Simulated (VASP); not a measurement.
# Fe (Im-3m) in VASP: notebook, part 2 of 2

VASP 6.6.1. Earlier steps stand in the parts before.

### 3 Single point, r2SCAN, collinear spin, ferromagnetic start

Contents of POSCAR:

```
Fe
1.0
   -1.4357100000      1.4357100000      1.4357100000
    1.4357100000     -1.4357100000      1.4357100000
    1.4357100000      1.4357100000     -1.4357100000
Fe
1
Direct
    0.0000000000      0.0000000000      0.0000000000
```

Contents of INCAR.step1:

```
  PREC = Accurate
  ENCUT = 660
  ISMEAR = -1
  SIGMA = 0.05
  LREAL = F
  LASPH = T
  NELM = 200
  ISPIN = 2
  MAGMOM = 4
  LMAXMIX = 4
  NBANDS = 14
  GGA = PE
  ALGO = Normal
  EDIFF = 1E-5
  LWAVE = T
  LCHARG = F
  GGA_COMPAT = F
```

Contents of INCAR.step2:

```
  PREC = Accurate
  ENCUT = 660
  EDIFF = 1E-6
  ISMEAR = -1
  SIGMA = 0.05
  LREAL = F
  LASPH = T
  NELM = 200
  ALGO = Normal
  ISIF = 2
  LWAVE = F
  LCHARG = F
  ISPIN = 2
  MAGMOM = 4
  LORBIT = 11
  LMAXMIX = 4
  METAGGA = R2SCAN
  LMIXTAU = T
  NBANDS = 14
  ISTART = 1
  GGA_COMPAT = F
```

Contents of KPOINTS:

```
regular mesh
0
Gamma
  12 12 12
```

Potentials or basis: VASP PAW PBE potentials, release 64 (Fe).

Started as:

```
$ cat potpaw_PBE.64/Fe/POTCAR > POTCAR
$ cp INCAR.step1 INCAR
$ mpirun -np 1 vasp_std > vasp.out
$ cp INCAR.step2 INCAR
$ mpirun -np 1 vasp_std > vasp.out
```

OUTCAR:

```text
PREC = Accurate
   ENCUT = 660
   EDIFF = 1E-6
   ISMEAR = -1
   LREAL = F
   LASPH = T
   NELM = 200
   ISIF = 2
   ISPIN = 2
   LORBIT = 11
   METAGGA = R2SCAN
   ISTART = 1

 ion  position               nearest neighbor table
   1  0.000  0.000  0.000-

  LATTYP: Found a body centered cubic cell.
 ALAT       =     2.8714200000

  Lattice vectors:

 A1 = (  -1.4357100000,   1.4357100000,   1.4357100000)
 A2 = (   1.4357100000,  -1.4357100000,   1.4357100000)
 A3 = (   1.4357100000,   1.4357100000,  -1.4357100000)

[... 1022 lines left out ...]
  -------------------------------------------------------------------------------------
  Total        0.0088202      0.0088202      0.0088202     -0.0000000      0.0000000     -0.0000000
  in kB        1.1937933      1.1937933      1.1937933     -0.0000000      0.0000000     -0.0000000
  external PRESSURE =       1.1937933 kB  Pullay stress =       0.0000000 kB

 VOLUME and BASIS-vectors are now :
 -----------------------------------------------------------------------------
  energy-cutoff  :      660.00
  volume of cell :       11.84
      direct lattice vectors                 reciprocal lattice vectors
    -1.435710000  1.435710000  1.435710000     0.000000000  0.348259746  0.348259746
     1.435710000 -1.435710000  1.435710000     0.348259746  0.000000000  0.348259746
     1.435710000  1.435710000 -1.435710000     0.348259746  0.348259746  0.000000000

 POSITION                                       TOTAL-FORCE (eV/Angst)
 -----------------------------------------------------------------------------------
      0.00000      0.00000      0.00000         0.000000      0.000000     -0.000000
 -----------------------------------------------------------------------------------
    total drift:                                0.000000      0.000000     -0.000000

  FREE ENERGIE OF THE ION-ELECTRON SYSTEM (eV)
  ---------------------------------------------------
  free  energy   TOTEN  =       -14.3591161657 eV

  energy  without entropy=      -14.3521839570  energy(sigma->0) =      -14.35565006

 total charge

# of ion       s       p       d       tot
------------------------------------------
    1        0.479   0.547   6.163   7.188

 magnetization (x)

# of ion       s       p       d       tot
------------------------------------------
    1       -0.010  -0.113   2.888   2.766
```

OSZICAR.step1:

```text
N       E                     dE             d eps       ncg     rms          rms(c)
DAV:   1     0.275307384255E+02    0.27531E+02   -0.47427E+03  4318   0.897E+02
DAV:   2    -0.749543823370E+01   -0.35026E+02   -0.31810E+02  4290   0.144E+02
DAV:   3    -0.871266063776E+01   -0.12172E+01   -0.12077E+01  5024   0.273E+01
DAV:   4    -0.871703641106E+01   -0.43758E-02   -0.43753E-02  4638   0.148E+00
DAV:   5    -0.871705658661E+01   -0.20176E-04   -0.20176E-04  4974   0.104E-01    0.120E+01
DAV:   6    -0.831031951742E+01    0.40674E+00   -0.95014E+00  5004   0.354E+01    0.545E+00
DAV:   7    -0.825250091930E+01    0.57819E-01   -0.55005E-01  5034   0.827E+00    0.330E+00
DAV:   8    -0.824373499764E+01    0.87659E-02   -0.85090E-03  4908   0.635E-01    0.128E+00
DAV:   9    -0.823753694510E+01    0.61981E-02   -0.80395E-03  5390   0.526E-01    0.287E-01
DAV:  10    -0.823731241239E+01    0.22453E-03   -0.13648E-03  4938   0.432E-01    0.461E-02
DAV:  11    -0.823734019224E+01   -0.27780E-04   -0.83619E-05  4864   0.842E-02    0.385E-02
DAV:  12    -0.823733577155E+01    0.44207E-05   -0.62530E-06  2870   0.290E-02
   1 F= -.82373358E+01 E0= -.82333856E+01  d E =-.790044E-02  mag=     2.2998
```

Run time: 88 s. Hardware: 1 thread of Intel Xeon 8481C, shared host; peak memory 0.17 GiB.

Results:

- Free energy: -14.3591 eV
- Pressure: 0.1 GPa
- Net moment: 2.70 μB per cell
- Site moments: Fe +2.77 μB
- Valence electrons inside the program's atomic spheres: Fe 7.19

Caveat: the PAW data sets were made with another functional, which shifts forces and pressure a little.

### 4 Single point, r2SCAN, collinear spin, ferromagnetic start

POSCAR is that of step 3.

Contents of INCAR.step1:

```
  ALGO = Normal
  EDIFF = 1E-5
  ENCUT = 660
  GGA = PE
  GGA_COMPAT = False
  ISMEAR = -1
  ISPIN = 2
  LASPH = True
  LCHARG = False
  LMAXMIX = 4
  LREAL = False
  LWAVE = True
  MAGMOM = 1.82
  NBANDS = 14
  NELM = 200
  NUPDOWN = 1.82
  PREC = Accurate
  SIGMA = 0.05
```

Contents of INCAR.step2:

```
  ALGO = Normal
  EDIFF = 1E-6
  ENCUT = 660
  GGA_COMPAT = False
  ISIF = 2
  ISMEAR = -1
  ISPIN = 2
  ISTART = 1
  LASPH = True
  LCHARG = True
  LELF = True
  LMAXMIX = 4
  LMIXTAU = True
  LORBIT = 11
  LREAL = False
  LVHAR = True
  LWAVE = False
  MAGMOM = 1.82
  METAGGA = R2SCAN
  NBANDS = 14
  NELM = 200
  NUPDOWN = 1.82
  PREC = Accurate
  SIGMA = 0.05
```

Contents of KPOINTS:

```
k-points
0
Gamma
  12 12 12
```

Started as:

```
$ cat potpaw_PBE.64/Fe/POTCAR > POTCAR
$ cp INCAR.step1 INCAR
$ mpirun -np 1 vasp_std > vasp.out
$ cp INCAR.step2 INCAR
$ mpirun -np 1 vasp_std > vasp.out
```

Run time: 89 s. Hardware: 1 thread of Intel Xeon 8481C, shared host; peak memory 0.18 GiB.

The run converged. Its results:

```
Free energy                                           : -14.0874 eV
Pressure                                              : -18.1 GPa
Net moment                                            : 1.82 μB per cell
Site moments                                          : Fe +1.89 μB
Valence electrons inside the program's atomic spheres : Fe 7.19
```

Caveat: the cell stands under tension; the PAW data sets were made with another functional, which shifts forces and pressure a little; the total moment is fixed, so each spin has its own Fermi level and the state may be an excited one.

### 5 Single point, r2SCAN, collinear spin, ferromagnetic start

POSCAR is that of step 4.

Contents of INCAR.step1:

```
SYSTEM = Fe
PREC = Accurate ; ENCUT = 660
ISMEAR = -1 ; SIGMA = 0.05
LREAL = .False. ; LASPH = .True.
NELM = 200 ; ISPIN = 2
MAGMOM = 0.61 ; NUPDOWN = 0.61
LMAXMIX = 4 ; NBANDS = 14
GGA = PE ; ALGO = Normal
EDIFF = 1E-5 ; LWAVE = .True.
LCHARG = .False. ; GGA_COMPAT = .False.
```

Contents of INCAR.step2:

```
SYSTEM = Fe
PREC = Accurate ; ENCUT = 660
EDIFF = 1E-6 ; ISMEAR = -1
SIGMA = 0.05 ; LREAL = .False.
LASPH = .True. ; NELM = 200
ALGO = Normal ; ISIF = 2
LWAVE = .False. ; LCHARG = .False.
ISPIN = 2 ; MAGMOM = 0.61
LORBIT = 11 ; NUPDOWN = 0.61
LMAXMIX = 4 ; METAGGA = R2SCAN
LMIXTAU = .True. ; NBANDS = 14
ISTART = 1 ; GGA_COMPAT = .False.
```

Contents of KPOINTS:

```
regular mesh
0
Gamma
  12 12 12
  0 0 0
```

Potentials or basis: VASP PAW PBE potentials, release 64 (Fe).

Started as:

```
$ cat potpaw_PBE.64/Fe/POTCAR > POTCAR
$ cp INCAR.step1 INCAR
$ mpirun -np 1 vasp_std > vasp.out
$ cp INCAR.step2 INCAR
$ mpirun -np 1 vasp_std > vasp.out
```

OUTCAR:

```text
SYSTEM = Fe
   PREC = Accurate
   ENCUT = 660
   EDIFF = 1E-6
   ISMEAR = -1
   LREAL = .False.
   LASPH = .True.
   NELM = 200
   ISIF = 2
   ISPIN = 2
   LORBIT = 11
   NUPDOWN = 0.61
   METAGGA = R2SCAN
   ISTART = 1

 ion  position               nearest neighbor table
   1  0.000  0.000  0.000-

  LATTYP: Found a body centered cubic cell.
 ALAT       =     2.8714200000

  Lattice vectors:

 A1 = (  -1.4357100000,   1.4357100000,   1.4357100000)
[... 1025 lines left out ...]
  -------------------------------------------------------------------------------------
  Total       -1.6792187     -1.6792187     -1.6792187      0.0000000      0.0000000     -0.0000000
  in kB     -227.2781439   -227.2781439   -227.2781439      0.0000000      0.0000000     -0.0000000
  external PRESSURE =    -227.2781439 kB  Pullay stress =       0.0000000 kB

 VOLUME and BASIS-vectors are now :
 -----------------------------------------------------------------------------
  energy-cutoff  :      660.00
  volume of cell :       11.84
      direct lattice vectors                 reciprocal lattice vectors
    -1.435710000  1.435710000  1.435710000     0.000000000  0.348259746  0.348259746
     1.435710000 -1.435710000  1.435710000     0.348259746  0.000000000  0.348259746
     1.435710000  1.435710000 -1.435710000     0.348259746  0.348259746  0.000000000

 POSITION                                       TOTAL-FORCE (eV/Angst)
 -----------------------------------------------------------------------------------
      0.00000      0.00000      0.00000        -0.000000      0.000000      0.000000
 -----------------------------------------------------------------------------------
    total drift:                               -0.000000      0.000000      0.000000

  FREE ENERGIE OF THE ION-ELECTRON SYSTEM (eV)
  ---------------------------------------------------
  free  energy   TOTEN  =       -13.3902714165 eV

  energy  without entropy=      -13.3764312999  energy(sigma->0) =      -13.38335136

 total charge

# of ion       s       p       d       tot
------------------------------------------
    1        0.471   0.511   6.215   7.197

 magnetization (x)

# of ion       s       p       d       tot
------------------------------------------
    1       -0.007  -0.083   0.751   0.661
```

It took 78 s on 1 thread of Intel Xeon 8481C, shared host; peak memory 0.17 GiB.

Results:

| Property | Result |
| --- | --- |
| Free energy | -13.3903 eV |
| Pressure | -22.7 GPa |
| Net moment | 0.61 μB per cell |
| Site moments | Fe +0.66 μB |
| Valence electrons inside the program's atomic spheres | Fe 7.20 |

Caveat: the cell stands under tension; the PAW data sets were made with another functional, which shifts forces and pressure a little; the total moment is fixed, so each spin has its own Fermi level and the state may be an excited one.

### 6 Single point, r2SCAN, collinear spin, ferromagnetic start

POSCAR is that of step 5.

Contents of INCAR.step1:

```
PREC = Accurate ; ENCUT = 660
ISMEAR = -1 ; SIGMA = 0.05
LREAL = F ; LASPH = T
NELM = 200 ; ISPIN = 2
MAGMOM = 4.85 ; NUPDOWN = 4.85
LMAXMIX = 4 ; NBANDS = 14
GGA = PE ; ALGO = Normal
EDIFF = 1E-5 ; LWAVE = T
LCHARG = F ; GGA_COMPAT = F
```

Contents of INCAR.step2:

```
PREC = Accurate ; ENCUT = 660
EDIFF = 1E-6 ; ISMEAR = -1
SIGMA = 0.05 ; LREAL = F
LASPH = T ; NELM = 200
ALGO = Normal ; ISIF = 2
LWAVE = F ; LCHARG = F
ISPIN = 2 ; MAGMOM = 4.85
LORBIT = 11 ; NUPDOWN = 4.85
LMAXMIX = 4 ; METAGGA = R2SCAN
LMIXTAU = T ; NBANDS = 14
ISTART = 1 ; GGA_COMPAT = F
```

Contents of KPOINTS:

```
Automatic mesh
0
Gamma
  12 12 12
```

Potentials or basis: VASP PAW PBE potentials, release 64 (Fe).

Started as:

```
$ cat potpaw_PBE.64/Fe/POTCAR > POTCAR
$ cp INCAR.step1 INCAR
$ mpirun -np 1 vasp_std > vasp.out
$ cp INCAR.step2 INCAR
$ mpirun -np 1 vasp_std > vasp.out
```

It took 2.1 min on 1 thread of Intel Xeon 8481C, shared host; peak memory 0.17 GiB.

Results (log left out):

| Property | Result |
| --- | --- |
| Free energy | -9.4910 eV |
| Pressure | 109.1 GPa |
| Net moment | 4.85 μB per cell |
| Site moments | Fe +4.59 μB |
| Valence electrons inside the program's atomic spheres | Fe 7.15 |

Caveat: the cell stands under pressure; the PAW data sets were made with another functional, which shifts forces and pressure a little; the total moment is fixed, so each spin has its own Fermi level and the state may be an excited one.

### 7 Summary

| fixed moment (μB) | pressure (GPa) | moment (μB) |
| --- | --- | --- |
| 3.63 | 32.1 | 3.63 |
| - | 0.1 | 2.70 |
| 1.82 | -18.1 | 1.82 |
| 0.61 | -22.7 | 0.61 |
| 4.85 | 109.1 | 4.85 |

Alike in all rows: task single point; level r2SCAN; potentials or basis VASP PAW PBE potentials, release 64 (Fe); spin collinear, ferromagnetic start; cell as given; k mesh 12 × 12 × 12; cutoff (eV) 660; smearing fermi-dirac 0.05 eV.

Caveats: the PAW data sets were made with another functional, which shifts forces and pressure a little; the total moment is fixed, so each spin has its own Fermi level and the state may be an excited one (at least some runs); the cell stands under pressure (at least some runs); the cell stands under tension (at least some runs).

Total energies depend on the potentials used, so only differences within one code and one set of settings carry meaning.
